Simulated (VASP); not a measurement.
# Mg6ZrN (Fm-3m) in VASP: further runs, part 2 of 2

VASP 6.6.1. Earlier steps stand in the parts before.

**4. Single point, PBE**

This run uses another cell than the first one, of 32.55 Å³/atom.

INCAR reads:

```
ALGO     = Normal         # electronic algorithm
EDIFF    = 1E-6           # SCF threshold, eV
ENCUT    = 600            # plane-wave cutoff, eV
GGA      = PE             # functional
GGA_COMPAT= False        
ISIF     = 2              # what is computed and relaxed
ISMEAR   = 0              # smearing method
LASPH    = True           # aspherical terms in the spheres
LCHARG   = False          # write CHGCAR
LREAL    = False          # projectors in reciprocal space
LWAVE    = False          # write WAVECAR
NBANDS   = 24             # bands
NELM     = 120            # most SCF steps
PREC     = Accurate       # precision mode
SIGMA    = 0.2            # smearing width, eV
```

KPOINTS reads:

```
k-points
0
Gamma
  3 3 3
```

POSCAR reads:

```
Mg6ZrN
1.0
    0.0000000000      5.0685320470      5.0685320470
    5.0685320470      0.0000000000      5.0685320470
    5.0685320470      5.0685320470      0.0000000000
Mg Zr N
6 1 1
Direct
    0.7142415716      0.2857584284      0.2857584284
    0.2857584284      0.7142415716      0.7142415716
    0.2857584284      0.7142415716      0.2857584284
    0.7142415716      0.2857584284      0.7142415716
    0.2857584284      0.2857584284      0.7142415716
    0.7142415716      0.7142415716      0.2857584284
    0.0000000000      0.0000000000      0.0000000000
    0.5000000000      0.5000000000      0.5000000000
```

Potentials or basis: VASP PAW PBE potentials, release 64 (Mg, Zr_sv, N).

The run is started by

```bash
> cat potpaw_PBE.64/Mg/POTCAR potpaw_PBE.64/Zr_sv/POTCAR potpaw_PBE.64/N/POTCAR > POTCAR
> mpirun -np 1 vasp_std > vasp.out
```

OUTCAR:

```text
EDIFF = 1E-6
   ENCUT = 600
   GGA = PE
   ISIF = 2
   ISMEAR = 0
   LASPH = True
   LREAL = False
   NELM = 120
   PREC = Accurate

 ion  position               nearest neighbor table
   1  0.714  0.286  0.286-   8 2.17   7 2.90   5 3.07   6 3.07   3 3.07   4 3.07
   2  0.286  0.714  0.714-   8 2.17   7 2.90   5 3.07   6 3.07   3 3.07   4 3.07
   3  0.286  0.714  0.286-   8 2.17   7 2.90   5 3.07   6 3.07   1 3.07   2 3.07
   4  0.714  0.286  0.714-   8 2.17   7 2.90   5 3.07   6 3.07   1 3.07   2 3.07
   5  0.286  0.286  0.714-   8 2.17   7 2.90   3 3.07   4 3.07   1 3.07   2 3.07
   6  0.714  0.714  0.286-   8 2.17   7 2.90   3 3.07   4 3.07   1 3.07   2 3.07
   7  0.000  0.000  0.000-   1 2.90   2 2.90   3 2.90   4 2.90   5 2.90   6 2.90
   8  0.500  0.500  0.500-   1 2.17   2 2.17   3 2.17   4 2.17   5 2.17   6 2.17

  LATTYP: Found a face centered cubic cell.
 ALAT       =    10.1370640940

  Lattice vectors:

 A1 = (   0.0000000000,   5.0685320470,   5.0685320470)
 A2 = (   5.0685320470,   0.0000000000,   5.0685320470)
 A3 = (   5.0685320470,   5.0685320470,   0.0000000000)
[... 171 lines left out ...]
 fundamental gap:      0.1229130931
 Fermi energy:         0.8130072774

 k-point     1 :       0.0000    0.0000    0.0000
  band No.  band energies     occupation
      1     -48.1059      2.00000
      2     -26.1523      2.00000
      3     -26.1523      2.00000
      4     -26.1523      2.00000
      5     -13.4830      2.00000
      6      -3.5710      2.00000
[... 97 lines left out ...]
     23       3.6126      0.00000
     24       4.5247      0.00000

------------------------ aborting loop because EDIFF is reached ----------------------------------------

  FORCE on cell =-STRESS in cart. coord.  units (eV):
  Direction    XX          YY          ZZ          XY          YZ          ZX
  --------------------------------------------------------------------------------------
  -------------------------------------------------------------------------------------
  Total        0.2389302      0.2389302      0.2389302     -0.0000000     -0.0000000      0.0000000
  in kB        1.4699586      1.4699586      1.4699586     -0.0000000     -0.0000000      0.0000000
  external PRESSURE =       1.4699586 kB  Pullay stress =       0.0000000 kB

 VOLUME and BASIS-vectors are now :
 -----------------------------------------------------------------------------
  energy-cutoff  :      600.00
  volume of cell :      260.42
      direct lattice vectors                 reciprocal lattice vectors
     0.000000000  5.068532047  5.068532047    -0.098647892  0.098647892  0.098647892
     5.068532047  0.000000000  5.068532047     0.098647892 -0.098647892  0.098647892
     5.068532047  5.068532047  0.000000000     0.098647892  0.098647892 -0.098647892

 POSITION                                       TOTAL-FORCE (eV/Angst)
 -----------------------------------------------------------------------------------
      2.89675      5.06853      5.06853         0.015183      0.000000     -0.000000
      7.24031      5.06853      5.06853        -0.015183      0.000000     -0.000000
      5.06853      2.89675      5.06853         0.000000      0.015183     -0.000000
      5.06853      7.24031      5.06853         0.000000     -0.015183     -0.000000
      5.06853      5.06853      2.89675         0.000000      0.000000      0.015183
      5.06853      5.06853      7.24031         0.000000      0.000000     -0.015183
      0.00000      0.00000      0.00000         0.000000      0.000000     -0.000000
      5.06853      5.06853      5.06853         0.000000      0.000000     -0.000000
 -----------------------------------------------------------------------------------
    total drift:                                0.000000      0.000000      0.000000

  FREE ENERGIE OF THE ION-ELECTRON SYSTEM (eV)
  ---------------------------------------------------
  free  energy   TOTEN  =       -20.9472600683 eV

  energy  without entropy=      -20.8507397522  energy(sigma->0) =      -20.89899991
```

OSZICAR:

```text
N       E                     dE             d eps       ncg     rms          rms(c)
DAV:   1     0.177188601901E+03    0.17719E+03   -0.10834E+04   192   0.104E+03
DAV:   2    -0.368265971511E+01   -0.18087E+03   -0.17339E+03   256   0.204E+02
DAV:   3    -0.233878958520E+02   -0.19705E+02   -0.19263E+02   280   0.616E+01
DAV:   4    -0.253179708667E+02   -0.19301E+01   -0.19221E+01   312   0.158E+01
DAV:   5    -0.253308978140E+02   -0.12927E-01   -0.12924E-01   264   0.135E+00    0.118E+01
DAV:   6    -0.215060890099E+02    0.38248E+01   -0.21501E+01   256   0.214E+01    0.646E+00
DAV:   7    -0.210699731347E+02    0.43612E+00   -0.34105E+00   216   0.899E+00    0.340E+00
DAV:   8    -0.209907368023E+02    0.79236E-01   -0.69053E-01   200   0.401E+00    0.183E+00
DAV:   9    -0.209539333909E+02    0.36803E-01   -0.17670E-01   232   0.242E+00    0.842E-01
DAV:  10    -0.209497938447E+02    0.41395E-02   -0.57444E-02   216   0.145E+00    0.300E-01
DAV:  11    -0.209475634439E+02    0.22304E-02   -0.58182E-03   216   0.420E-01    0.138E-01
DAV:  12    -0.209472258320E+02    0.33761E-03   -0.26566E-03   216   0.210E-01    0.331E-02
DAV:  13    -0.209472593285E+02   -0.33496E-04   -0.24021E-04   280   0.620E-02    0.239E-02
DAV:  14    -0.209472617229E+02   -0.23944E-05   -0.39639E-06   240   0.121E-02    0.213E-02
DAV:  15    -0.209472605658E+02    0.11570E-05   -0.45216E-05   208   0.311E-02    0.815E-03
DAV:  16    -0.209472600683E+02    0.49757E-06   -0.44127E-06   240   0.101E-02
   1 F= -.20947260E+02 E0= -.20899000E+02  d E =-.965203E-01
```

stdout:

```text
POSCAR found type information on POSCAR MgZrN
 POSCAR found :  3 types and       8 ions
 scaLAPACK will be used
 LDA part: xc-table for (Slater+PW92), standard interpolation
 POSCAR, INCAR and KPOINTS ok, starting setup
 FFT: planning ... GRIDC
 FFT: planning ... GRID_SOFT
 FFT: planning ... GRID
 WAVECAR not read
 entering main loop
```

Wall time 79 s (1 thread of Intel Xeon 8481C, shared host); peak memory 0.51 GiB.

Results:

```yaml
Free_energy: -20.9473 eV
Pressure: 0.1 GPa
Largest_force: 0.015 eV/Å
Band_gap_on_the_k_mesh: zero (an odd number of electrons rules out a gap without spin polarisation)
```

Forces in eV/Å, atoms in the order of the input:
```
Mg   0.015  0.000  0.000
Mg  -0.015  0.000  0.000
Mg   0.000  0.015  0.000
Mg   0.000 -0.015  0.000
Mg   0.000  0.000  0.015
Mg   0.000  0.000 -0.015
Zr   0.000  0.000  0.000
N    0.000  0.000  0.000
```

Levels at points of the mesh, in eV from the Fermi level:
```
           k point  band 12  band 13  band 14  band 15  band 16  band 17
(0.00, 0.00, 0.00)    -0.37    -0.37    -0.37     0.32     0.32     0.32
```

**5. Single point, PBE**

This run uses another cell than the first one, of 20.49 Å³/atom.

INCAR reads:

```
SYSTEM = Mg6ZrN
  PREC = Accurate
  ENCUT = 600
  EDIFF = 1E-6
  ISMEAR = 0
  SIGMA = 0.2
  LREAL = .False.
  LASPH = .True.
  NELM = 120
  ALGO = Normal
  ISIF = 2
  LWAVE = .False.
  LCHARG = .False.
  GGA = PE
  NBANDS = 24
  GGA_COMPAT = .False.
```

KPOINTS reads:

```
regular mesh
0
Gamma
  4 4 4
  0 0 0
```

POSCAR reads:

```
Mg6ZrN
1.0
    0.0000000000      4.3440910520      4.3440910520
    4.3440910520      0.0000000000      4.3440910520
    4.3440910520      4.3440910520      0.0000000000
Mg Zr N
6 1 1
Direct
    0.5000000000      0.0000000000      0.5000000000
    0.0000000000      0.5000000000      0.5000000000
    0.5000000000      0.0000000000      0.0000000000
    0.0000000000      0.5000000000      0.0000000000
    0.0000000000      0.0000000000      0.5000000000
    0.5000000000      0.5000000000      0.0000000000
    0.0000000000      0.0000000000      0.0000000000
    0.5000000000      0.5000000000      0.5000000000
```

The run is started by

```bash
> cat potpaw_PBE.64/Mg/POTCAR potpaw_PBE.64/Zr_sv/POTCAR potpaw_PBE.64/N/POTCAR > POTCAR
> mpirun -np 1 vasp_std > vasp.out
```

Wall time 82 s (1 thread of Intel Xeon 8481C, shared host); peak memory 0.36 GiB.

The run converged. Its results:

- Free energy: -21.8316 eV
- Pressure: 0.6 GPa
- Band gap on the k mesh: zero (an odd number of electrons rules out a gap without spin polarisation)

Levels at points of the mesh, in eV from the Fermi level:
```tsv
k point	band 11	band 12	band 13	band 14	band 15	band 16	band 17	band 18	band 19	band 20
(0.00, 0.00, 0.00)	-1.61	-1.61	-1.52	-0.25	-0.25	0.37	0.37	0.37	2.07	3.27
(0.50, 0.00, 0.00)	-0.92	-0.92	-0.63	-0.49	-0.49	0.41	0.73	0.73	1.91	2.96
(0.50, 0.50, 0.00)	-0.92	-0.51	-0.16	-0.16	0.12	0.12	0.22	1.90	3.17	3.46
```

**6. The runs side by side**

```csv
task,cell,k mesh,gap on the mesh (eV),pressure (GPa),largest force (eV/Å)
relaxation of cell and atoms,"relaxed from a = 5.869 Å, angles 60.0°, 8 atoms, atomic positions A",4 × 4 × 4,none,0.1,-
single point,"a = 7.157 Å, angles 60.0°, 8 atoms, atomic positions B",3 × 3 × 3,none,0.3,0.01
single point,"a = 7.168 Å, angles 60.0°, 8 atoms, atomic positions C",3 × 3 × 3,none,0.1,0.02
single point,"a = 6.143 Å, angles 60.0°, 8 atoms, atomic positions A",4 × 4 × 4,none,0.6,-
```

Alike in all rows: level PBE; potentials or basis VASP PAW PBE potentials, release 64 (Mg, Zr_sv, N); no spin polarisation; cutoff (eV) 600; smearing gaussian 0.2 eV.

Caveats: the volume moved by over 15 % at a fixed basis, so the end points are rough (at least some runs).

Absolute energies hang on the potentials; compare differences alone.

The gap in the log of VASP goes by the Fermi energy; the results here count the filled bands.